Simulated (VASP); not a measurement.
# Ba3HfO (Pm-3m) in VASP: notebook

The runs below take Ba3HfO through single point, relaxation of cell and atoms, with PBE.

All numbers are computed with VASP 6.6.1; they aren't measurements. Logs are shortened: lines on timing, memory, paths and dates and some standing lists are left out, and cuts for length are marked.

**1. The cell of the first run**

The structure is cubic, space group Pm-3m (No. 221). Conventional cell: a = 4.945 Å, b = 4.945 Å, c = 4.945 Å, α = 90.00°, β = 90.00°, γ = 90.00°. Ba (site symmetry 4/mmm) has 2 O at 2.47 Å within 3.3 Å. Within 4.6 Å of Hf (site symmetry m-3m) lie 12 Ba at 3.50 Å and 8 O at 4.28 Å. O (site symmetry m-3m) has 6 Ba at 2.47 Å within 3.3 Å.

**2. Single point, PBE**

The input, INCAR:

```
ALGO = Normal
EDIFF = 1E-6
ENCUT = 520
GGA = PE
ISIF = 2
ISMEAR = 0
LASPH = True
LCHARG = True
LELF = True
LREAL = False
LVHAR = True
LWAVE = False
NBANDS = 31
NELM = 60
PREC = Accurate
SIGMA = 0.1
```

The input, KPOINTS:

```
k-points
0
Gamma
  4 4 4
```

The input, POSCAR:

```
Ba3HfO
1.0
    4.9448914800      0.0000000000      0.0000000000
    0.0000000000      4.9448914800      0.0000000000
    0.0000000000      0.0000000000      4.9448914800
Ba Hf O
3 1 1
Direct
    0.5000000000      0.5000000000      0.0000000000
    0.5000000000      0.0000000000      0.5000000000
    0.0000000000      0.5000000000      0.5000000000
    0.0000000000      0.0000000000      0.0000000000
    0.5000000000      0.5000000000      0.5000000000
```

Potentials or basis: VASP PAW PBE potentials, release 64 (Ba_sv, Hf_pv, O).

Launch:

```console
cat potpaw_PBE.64/Ba_sv/POTCAR potpaw_PBE.64/Hf_pv/POTCAR potpaw_PBE.64/O/POTCAR > POTCAR
mpirun -np 1 vasp_std > vasp.out
```

OUTCAR:

```text
EDIFF = 1E-6
   ENCUT = 520
   GGA = PE
   ISIF = 2
   ISMEAR = 0
   LASPH = True
   LREAL = False
   NELM = 60
   PREC = Accurate

 ion  position               nearest neighbor table
   1  0.500  0.500  0.000-   5 2.47   5 2.47   4 3.50   2 3.50   2 3.50   3 3.50   3 3.50   2 3.50
                             4 3.50   2 3.50   3 3.50   4 3.50   3 3.50   4 3.50
   2  0.500  0.000  0.500-   5 2.47   5 2.47   4 3.50   1 3.50   1 3.50   4 3.50   1 3.50   3 3.50
                             3 3.50   1 3.50   3 3.50   4 3.50   4 3.50   3 3.50
   3  0.000  0.500  0.500-   5 2.47   5 2.47   4 3.50   1 3.50   1 3.50   4 3.50   2 3.50   4 3.50
                             4 3.50   1 3.50   2 3.50   2 3.50   1 3.50   2 3.50
   4  0.000  0.000  0.000-   1 3.50   2 3.50   3 3.50   2 3.50   3 3.50   1 3.50   3 3.50   3 3.50
                             1 3.50   2 3.50   2 3.50   1 3.50
   5  0.500  0.500  0.500-   1 2.47   2 2.47   3 2.47   1 2.47   2 2.47   3 2.47

  LATTYP: Found a simple cubic cell.
 ALAT       =     4.9448914800

  Lattice vectors:

 A1 = (   4.9448914800,   0.0000000000,   0.0000000000)
 A2 = (   0.0000000000,   4.9448914800,   0.0000000000)
 A3 = (   0.0000000000,   0.0000000000,   4.9448914800)

Analysis of symmetry for initial positions (statically):
=====================================================================
 Subroutine PRICEL returns:
 Original cell was already a primitive cell.

 Routine SETGRP: Setting up the symmetry group for a
 simple cubic supercell.

 Subroutine GETGRP returns: Found 48 space group operations
 (whereof 48 operations were pure point group operations)
 out of a pool of 48 trial point group operations.

The static configuration has the point symmetry O_h .

Analysis of symmetry for dynamics (positions and initial velocities):
=====================================================================
 Subroutine PRICEL returns:
 Original cell was already a primitive cell.

 Routine SETGRP: Setting up the symmetry group for a
 simple cubic supercell.

 Subroutine GETGRP returns: Found 48 space group operations
 (whereof 48 operations were pure point group operations)
 out of a pool of 48 trial point group operations.

The dynamic configuration has the point symmetry O_h .

 Subroutine INISYM returns: Found 48 space group operations
 (whereof 48 operations are pure point group operations),
 and found     1 'primitive' translations

----------------------------------------------------------------------------------------

                                     Primitive cell

  volume of cell :     120.9122

  direct lattice vectors                    reciprocal lattice vectors
     4.944891480  0.000000000  0.000000000     0.202228907  0.000000000  0.000000000
     0.000000000  4.944891480  0.000000000     0.000000000  0.202228907  0.000000000
     0.000000000  0.000000000  4.944891480     0.000000000  0.000000000  0.202228907

  length of vectors
     4.944891480  4.944891480  4.944891480     0.202228907  0.202228907  0.202228907

  position of ions in fractional coordinates (direct lattice)
     0.500000000  0.500000000  0.000000000
     0.500000000  0.000000000  0.500000000
     0.000000000  0.500000000  0.500000000
     0.000000000  0.000000000  0.000000000
     0.500000000  0.500000000  0.500000000

  ion indices of the primitive-cell ions
   primitive index   ion index
                 1           1
                 2           2
                 3           3
                 4           4
                 5           5

----------------------------------------------------------------------------------------

 KPOINTS: k-points

Automatic generation of k-mesh.
 Grid dimensions read from file:
 generate k-points for:    4    4    4

 Generating k-lattice:

  Cartesian coordinates                     Fractional coordinates (reciprocal lattice)
     0.050557227  0.000000000  0.000000000     0.250000000  0.000000000  0.000000000
     0.000000000  0.050557227  0.000000000     0.000000000  0.250000000  0.000000000
     0.000000000  0.000000000  0.050557227     0.000000000  0.000000000  0.250000000

  Length of vectors
     0.050557227  0.050557227  0.050557227

  Shift w.r.t. Gamma in fractional coordinates (k-lattice)
     0.000000000  0.000000000  0.000000000

 Subroutine IBZKPT returns following result:
 ===========================================

 Found     10 irreducible k-points:

 Following reciprocal coordinates:
            Coordinates               Weight
  0.000000  0.000000  0.000000      1.000000
  0.250000  0.000000  0.000000      6.000000
  0.500000  0.000000  0.000000      3.000000
  0.250000  0.250000  0.000000     12.000000
  0.500000  0.250000  0.000000     12.000000
  0.500000  0.500000  0.000000      3.000000
  0.250000  0.250000  0.250000      8.000000
  0.500000  0.250000  0.250000     12.000000
  0.500000  0.500000  0.250000      6.000000
  0.500000  0.500000  0.500000      1.000000
   k-points           NKPTS =     10   k-points in BZ     NKDIM =     10   number of bands    NBANDS=     31
   number of dos      NEDOS =    301   number of ions     NIONS =      5
   total plane-waves  NPLWV =  64000
   dimension x,y,z NGX =    40 NGY =   40 NGZ =   40
   dimension x,y,z NGXF=    80 NGYF=   80 NGZF=   80
   ions per type =               3   1   1
   NGX,Y,Z   is equivalent  to a cutoff of  13.45, 13.45, 13.45 a.u.
   NGXF,Y,Z  is equivalent  to a cutoff of  26.90, 26.90, 26.90 a.u.
 SYSTEM =  unknown system
   PREC   = accura    normal or accurate (medium, high low for compatibility)
   ISTART =      0    job   : 0-new  1-cont  2-samecut
   ICHARG =      2    charge: 1-file 2-atom 10-const
   ISPIN  =      1    spin polarized calculation?
   LNONCOLLINEAR =      F non collinear calculations
   LSORBIT =      F    spin-orbit coupling
   LASPH  =      T    aspherical Exc in radial PAW
   ENCUT  =  520.0 eV  38.22 Ry    6.18 a.u.   9.19  9.19  9.19*2*pi/ulx,y,z
   NELM   =     60;   NELMIN=  2; NELMDL= -5     # of ELM steps
   EDIFF  = 0.1E-05   stopping-criterion for ELM
   LREAL  =      F    real-space projection
   EDIFFG = 0.1E-04   stopping-criterion for IOM
   NSW    =      0    number of steps for IOM
   IBRION =     -1    ionic relax: 0-MD 1-quasi-New 2-CG
   NFREE  =      0    steps in history (QN), initial steepest desc. (CG)
   ISIF   =      2    stress and relaxation
   ISYM   =      2    0-nonsym 1-usesym 2-fastsym
   POTIM  = 0.5000    time-step for ionic-motion
   TEBEG  =    0.0;   TEEND  =   0.0 temperature during run
   PSTRESS=    0.0 pullay stress
   NELECT =      46.0000    total number of electrons
   NUPDOWN=      -1.0000    fix difference up-down
   EMIN   =  10.00;   EMAX   =-10.00  energy-range for DOS
   EFERMI =   0.00;   METHOD = LEGACY
   ISMEAR =     0;   SIGMA  =   0.10  broadening in eV -4-tet -1-fermi 0-gaus
   EFERMI_NEDOS =   21; number of points for ismear=-14 and -15
   IALGO  =     38    algorithm
   IMIX   =      4    mixing-type and parameters
     AMIX     =   0.40;   BMIX     =  1.00
     AMIX_MAG =   1.60;   BMIX_MAG =  1.00
  volume/ion in A,a.u.               =      24.18       163.19
  Fermi-wavevector in a.u.,A,eV,Ry     =   1.186235  2.241659 19.145480  1.407153
  Thomas-Fermi vector in A             =   2.322412
   LORBIT       =      0    0 simple, 1 ext, 2 COOP (PROOUT), +10 PAW based schemes
   GGA     = PE    functional components
   LHFCALC =     F    Hartree Fock is set to
   AEXX    =    0.0000 exact exchange contribution
   IVDW    =     0    specifies the selected vdW correction
   LEPSILON=     F    determine dielectric tensor
   LRPA    =     F    only Hartree local field effects (RPA)
 non-spin polarized calculation
 Gauss-broadening in eV      SIGMA  =   0.10
  energy-cutoff  :      520.00
  volume of cell :      120.91
 maximum number of plane-waves:      3294
 NGX is ok and might be reduce to    40
   NGX = 19   NGY = 19   NGZ = 19

 number of electron      45.9999997 magnetization

 Free energy of the ion-electron system (eV)
  ---------------------------------------------------
  ext. energy  EPLUGINS =         0.00000000
  ---------------------------------------------------
  free energy    TOTEN  =       -20.52937617 eV

  energy without entropy =      -20.51031433  energy(sigma->0) =      -20.51984525

 E-fermi :   4.5090     XC(G=0): -10.4197

 val. band max:        4.4579921482   @ k =   0.5000   0.2500   0.0000
 cond. band min:       4.6706015287   @ k =   0.5000   0.5000   0.0000
 fundamental gap:      0.2126093806
 Fermi energy:         4.5089714244

 k-point     1 :       0.0000    0.0000    0.0000
  band No.  band energies     occupation
      1     -26.4880      2.00000
      2     -26.4880      2.00000
      3     -26.4880      2.00000
      4     -23.1838      2.00000
      5     -22.3702      2.00000
      6     -22.3702      2.00000
[... 23 lines left out ...]
     30       9.1472      0.00000
     31       9.3697      0.00000

 k-point     2 :       0.2500    0.0000    0.0000
  band No.  band energies     occupation
      1     -26.4925      2.00000
      2     -26.4878      2.00000
      3     -26.4878      2.00000
      4     -23.0810      2.00000
      5     -22.4694      2.00000
      6     -22.3674      2.00000
[... 23 lines left out ...]
     30       8.1068      0.00000
     31       8.1068      0.00000

 k-point     3 :       0.5000    0.0000    0.0000
  band No.  band energies     occupation
      1     -26.4970      2.00000
      2     -26.4875      2.00000
      3     -26.4875      2.00000
      4     -22.9180      2.00000
      5     -22.6290      2.00000
      6     -22.3645      2.00000
[... 227 lines left out ...]
     30       7.4036      0.00000
     31       7.9485      0.00000

 k-point    10 :       0.5000    0.5000    0.5000
  band No.  band energies     occupation
      1     -26.4908      2.00000
      2     -26.4908      2.00000
      3     -26.4908      2.00000
      4     -22.6130      2.00000
      5     -22.6130      2.00000
      6     -22.6130      2.00000
[... 23 lines left out ...]
     30       7.8355      0.00000
     31       7.8355      0.00000

------------------------ aborting loop because EDIFF is reached ----------------------------------------

  FORCE on cell =-STRESS in cart. coord.  units (eV):
  Direction    XX          YY          ZZ          XY          YZ          ZX
  --------------------------------------------------------------------------------------
  -------------------------------------------------------------------------------------
  Total       15.2721251     15.2721251     15.2721251     -0.0000000      0.0000000     -0.0000000
  in kB      202.3670309    202.3670309    202.3670309     -0.0000000      0.0000000     -0.0000000
  external PRESSURE =     202.3670309 kB  Pullay stress =       0.0000000 kB

 VOLUME and BASIS-vectors are now :
 -----------------------------------------------------------------------------
  energy-cutoff  :      520.00
  volume of cell :      120.91
      direct lattice vectors                 reciprocal lattice vectors
     4.944891480  0.000000000  0.000000000     0.202228907  0.000000000  0.000000000
     0.000000000  4.944891480  0.000000000     0.000000000  0.202228907  0.000000000
     0.000000000  0.000000000  4.944891480     0.000000000  0.000000000  0.202228907

 POSITION                                       TOTAL-FORCE (eV/Angst)
 -----------------------------------------------------------------------------------
      2.47245      2.47245      0.00000         0.000000      0.000000      0.000000
      2.47245      0.00000      2.47245         0.000000      0.000000      0.000000
      0.00000      2.47245      2.47245         0.000000      0.000000      0.000000
      0.00000      0.00000      0.00000         0.000000      0.000000      0.000000
      2.47245      2.47245      2.47245         0.000000      0.000000      0.000000
 -----------------------------------------------------------------------------------
    total drift:                                0.000000      0.000000     -0.000000

  FREE ENERGIE OF THE ION-ELECTRON SYSTEM (eV)
  ---------------------------------------------------
  free  energy   TOTEN  =       -20.5293761701 eV

  energy  without entropy=      -20.5103143261  energy(sigma->0) =      -20.51984525
```

Run time: 49 s. Hardware: 1 thread of AMD EPYC 7R43 (Zen 3), shared host; peak memory 0.22 GiB.

What came out:

```yaml
Free_energy: -20.5294 eV
Pressure: 20.2 GPa
Band_gap_on_the_k_mesh: zero (band 23 reaches 5.12 eV, above the bottom of band 24 at 3.36 eV)
```

Caveat: spin-orbit coupling is left out, which moves the levels of the heavy elements.

**3. Single point, PBE**

This run uses another cell than the first one, of 32.68 Å³/atom, 1.351 times its volume.

The input, INCAR:

```
PREC = Accurate ; ENCUT = 520
EDIFF = 1E-6 ; ISMEAR = 0
SIGMA = 0.1 ; LREAL = F
LASPH = T ; NELM = 100
ALGO = Normal ; ISIF = 2
LWAVE = F ; LCHARG = F
GGA = PE ; NBANDS = 31
```

The input, KPOINTS:

```
regular mesh
0
Gamma
  4 4 4
```

Edit POSCAR of step 2 so:

```diff
@@ -2,5 +2,5 @@
 1.0
-    4.9448914800      0.0000000000      0.0000000000
-    0.0000000000      4.9448914800      0.0000000000
-    0.0000000000      0.0000000000      4.9448914800
+    5.4668582919      0.0000000000      0.0000000000
+    0.0000000000      5.4668582919      0.0000000000
+    0.0000000000      0.0000000000      5.4668582919
 Ba Hf O
```

Potentials or basis: VASP PAW PBE potentials, release 64 (Ba_sv, Hf_pv, O).

Launch:

```console
cat potpaw_PBE.64/Ba_sv/POTCAR potpaw_PBE.64/Hf_pv/POTCAR potpaw_PBE.64/O/POTCAR > POTCAR
mpirun -np 1 vasp_std > vasp.out
```

Run time: 68 s. Hardware: 1 thread of AMD EPYC 7R43 (Zen 3), shared host; peak memory 0.24 GiB.

The run converged. Its results:

- Free energy: -22.7021 eV
- Pressure: 1.0 GPa
- Band gap on the k mesh: zero (band 23 reaches 3.06 eV, above the bottom of band 24 at 2.35 eV)

Levels at points of the mesh, in eV from the Fermi level:
```
           k point  band 21  band 22  band 23  band 24  band 25  band 26
(0.00, 0.00, 0.00)    -1.23    -1.23    -0.59    -0.59    -0.59     2.05
(0.50, 0.00, 0.00)    -1.22    -0.29    -0.07     0.73     0.73     0.77
(0.50, 0.50, 0.00)    -0.05    -0.05    -0.03     0.23     0.35     0.61
(0.50, 0.50, 0.50)    -0.42    -0.42    -0.42     0.84     0.84     1.66
```

Caveat: spin-orbit coupling is left out, which moves the levels of the heavy elements.

**4. Relaxation of cell and atoms, PBE**

The input, INCAR:

```
SYSTEM = Ba3HfO
  PREC = Accurate
  ENCUT = 600
  EDIFF = 1E-6
  ISMEAR = 0
  SIGMA = 0.1
  LREAL = .FALSE.
  LASPH = .TRUE.
  NELM = 100
  ALGO = Normal
  ISIF = 3
  LWAVE = .FALSE.
  LCHARG = .FALSE.
  GGA = PE
  IBRION = 2
  NSW = 90
  EDIFFG = -0.04
```

The input, KPOINTS:

```
regular mesh
0
G
  4 4 4
  0 0 0
```

Edit POSCAR of step 3 so:

```diff
@@ -2,5 +2,5 @@
 1.0
-    5.4668582919      0.0000000000      0.0000000000
-    0.0000000000      5.4668582919      0.0000000000
-    0.0000000000      0.0000000000      5.4668582919
+    4.9448914800      0.0000000000      0.0000000000
+    0.0000000000      4.9448914800      0.0000000000
+    0.0000000000      0.0000000000      4.9448914800
 Ba Hf O
```

Launch:

```console
cat potpaw_PBE.64/Ba_sv/POTCAR potpaw_PBE.64/Hf_pv/POTCAR potpaw_PBE.64/O/POTCAR > POTCAR
mpirun -np 1 vasp_std > vasp.out
```

Wall time 2.6 min (1 thread of AMD EPYC 7R43 (Zen 3), shared host); peak memory 0.23 GiB.

It converged, with:

```yaml
Free_energy: -22.7077 eV
Relaxed_volume: 33.68 Å³/atom
Relaxed_cell: a = 5.522 Å, b = 5.522 Å, c = 5.522 Å, α = 90.00°, β = 90.00°, γ = 90.00°
Space_group_after_relaxing_to_0.05_Å: Pm-3m (No. 221)
Energy_gained_by_relaxing: 435.1 meV/atom
Ionic_steps: 4
Pressure_after_relaxing: 0.0 GPa
Band_gap_on_the_k_mesh: zero (band 23 reaches 2.91 eV, above the bottom of band 24 at 2.25 eV)
```

The path:
```
step  energy change (eV)  largest force (eV/Å)  pressure (GPa)  volume (Å³)
   1              0.0000                0.0000           20.20       120.91
   2             -2.0733                0.0000           -2.17       182.51
   3             -2.1720                0.0000            0.45       165.81
   4             -2.1754                0.0000           -0.03       168.40
```

Final structure:
```
Ba Hf O
1.0
     5.52219    0.00000    0.00000
     0.00000    5.52219    0.00000
     0.00000    0.00000    5.52219
Ba Hf O
3 1 1
Direct
  0.50000 0.50000 0.00000
  0.50000 0.00000 0.50000
  0.00000 0.50000 0.50000
  0.00000 0.00000 0.00000
  0.50000 0.50000 0.50000
```

Levels at points of the mesh, in eV from the Fermi level:
```
           k point  band 20  band 21  band 22  band 23  band 24  band 25  band 26  band 27
(0.00, 0.00, 0.00)    -1.83    -1.18    -1.18    -0.54    -0.54    -0.54     2.02     2.02
(0.50, 0.00, 0.00)    -1.95    -1.21    -0.28    -0.05     0.69     0.69     0.75     0.78
(0.50, 0.50, 0.00)    -2.08    -0.09    -0.09    -0.05     0.24     0.34     0.57     0.57
(0.50, 0.50, 0.50)    -2.91    -0.41    -0.41    -0.41     0.81     0.81     1.54     1.54
```

Caveat: the volume moved by over 15 % at a fixed basis, so the end points are rough; spin-orbit coupling is left out, which moves the levels of the heavy elements.

**5. Single point, PBE**

This run uses another cell than the first one, of 32.96 Å³/atom, 1.363 times its volume.

The input, INCAR:

```
SYSTEM = Ba3HfO
ALGO = Normal ; EDIFF = 1E-6
ENCUT = 520 ; GGA = PE
ISIF = 2 ; ISMEAR = 0
LASPH = .True. ; LCHARG = .False.
LREAL = .False. ; LWAVE = .False.
NBANDS = 31 ; NELM = 60
PREC = Accurate ; SIGMA = 0.1
```

The input, KPOINTS:

```
k-points
0
Gamma
  8 8 8
  0 0 0
```

Edit POSCAR of step 4 so:

```diff
@@ -2,5 +2,5 @@
 1.0
-    4.9448914800      0.0000000000      0.0000000000
-    0.0000000000      4.9448914800      0.0000000000
-    0.0000000000      0.0000000000      4.9448914800
+    5.4824665230      0.0000000000      0.0000000000
+    0.0000000000      5.4824665230      0.0000000000
+    0.0000000000      0.0000000000      5.4824665230
 Ba Hf O
```

Launch:

```console
cat potpaw_PBE.64/Ba_sv/POTCAR potpaw_PBE.64/Hf_pv/POTCAR potpaw_PBE.64/O/POTCAR > POTCAR
mpirun -np 1 vasp_std > vasp.out
```

Run time: 4 min. Hardware: 1 thread of AMD EPYC 7R43 (Zen 3), shared host; peak memory 0.32 GiB.

Results (log left out):

```
Free energy            : -22.7297 eV
Pressure               : 0.8 GPa
Band gap on the k mesh : zero (band 23 reaches 3.06 eV, above the bottom of band 24 at 2.32 eV)
```

Levels at points of the mesh, in eV from the Fermi level:
| k point | band 20 | band 21 | band 22 | band 23 | band 24 | band 25 | band 26 | band 27 |
| --- | --- | --- | --- | --- | --- | --- | --- | --- |
| (0.00, 0.00, 0.00) | -1.81 | -1.18 | -1.18 | -0.55 | -0.55 | -0.55 | 2.06 | 2.06 |
| (0.50, 0.00, 0.00) | -1.93 | -1.18 | -0.26 | -0.04 | 0.74 | 0.74 | 0.78 | 0.83 |
| (0.50, 0.50, 0.00) | -2.06 | -0.03 | -0.03 | -0.01 | 0.26 | 0.37 | 0.62 | 0.62 |
| (0.50, 0.50, 0.50) | -2.91 | -0.39 | -0.39 | -0.39 | 0.85 | 0.85 | 1.66 | 1.66 |

Caveat: spin-orbit coupling is left out, which moves the levels of the heavy elements.

**6. Summary**

| task | cell | k mesh | cutoff (eV) | gap on the mesh (eV) | pressure (GPa) |
| --- | --- | --- | --- | --- | --- |
| single point | a = 4.945 Å, 5 atoms | 4 × 4 × 4 | 520 | none | 20.2 |
| single point | a = 5.467 Å, 5 atoms | 4 × 4 × 4 | 520 | none | 1.0 |
| relaxation of cell and atoms | relaxed from a = 4.945 Å, 5 atoms | 4 × 4 × 4 | 600 | none | 0.0 |
| single point | a = 5.482 Å, 5 atoms | 8 × 8 × 8 | 520 | none | 0.8 |

Alike in all rows: level PBE; potentials or basis VASP PAW PBE potentials, release 64 (Ba_sv, Hf_pv, O); no spin polarisation; smearing gaussian 0.1 eV.

Caveats: spin-orbit coupling is left out, which moves the levels of the heavy elements; the volume moved by over 15 % at a fixed basis, so the end points are rough (some runs).

Total energies depend on the potentials used, so only differences within one code and one set of settings carry meaning.
